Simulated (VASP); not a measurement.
Write the native input for VASP 6.6.1 that does the following.

| Quantity | Value |
| --- | --- |
| Task | single point |
| Functional | PBE |
| Potentials or basis | VASP PAW PBE potentials, release 64 (Al, N) |
| Cutoff | 600 eV |
| k mesh | 12 × 12 × 6 |
| Occupations | gaussian, width 0.02 eV |
| Spin | no spin polarisation |
| Dipole correction | no |
| Further INCAR settings | ALGO = Normal; EDIFF = 1e-06; NBANDS = 16 |

The structure of AlN lies in POSCAR:

```
AlN
1.0
    3.1301892630      0.0000000000      0.0000000000
   -1.5650946315      2.7108234204      0.0000000000
    0.0000000000      0.0000000000      5.0180297015
Al N
2 2
Direct
    0.3333333333      0.6666666667      0.0017380162
    0.6666666667      0.3333333333      0.5017380162
    0.3333333333      0.6666666667      0.3832619738
    0.6666666667      0.3333333333      0.8832619738
```

One way to write it, as run:

INCAR

```
SYSTEM = AlN
ALGO = Normal ; EDIFF = 1E-6
ENCUT = 600 ; GGA = PE
GGA_COMPAT = .FALSE. ; ISIF = 2
ISMEAR = 0 ; LASPH = .TRUE.
LCHARG = .FALSE. ; LREAL = .FALSE.
LWAVE = .FALSE. ; NBANDS = 16
NELM = 120 ; PREC = Accurate
SIGMA = 0.02
```

KPOINTS

```
k-points
0
G
  12 12 6
  0 0 0
```

Potentials or basis: VASP PAW PBE potentials, release 64 (Al, N).

Run with:

```sh
$ cat potpaw_PBE.64/Al/POTCAR potpaw_PBE.64/N/POTCAR > POTCAR
$ mpirun -np 1 vasp_std > vasp.out
```

It gave:

```
Pressure               : -0.4 GPa
Band gap on the k mesh : 4.04 eV
```

Wall time 43 s on 1 thread of Intel(R) Xeon(R) Processor (Emerald Rapids), with other jobs on the host, peak memory 0.2 GiB.
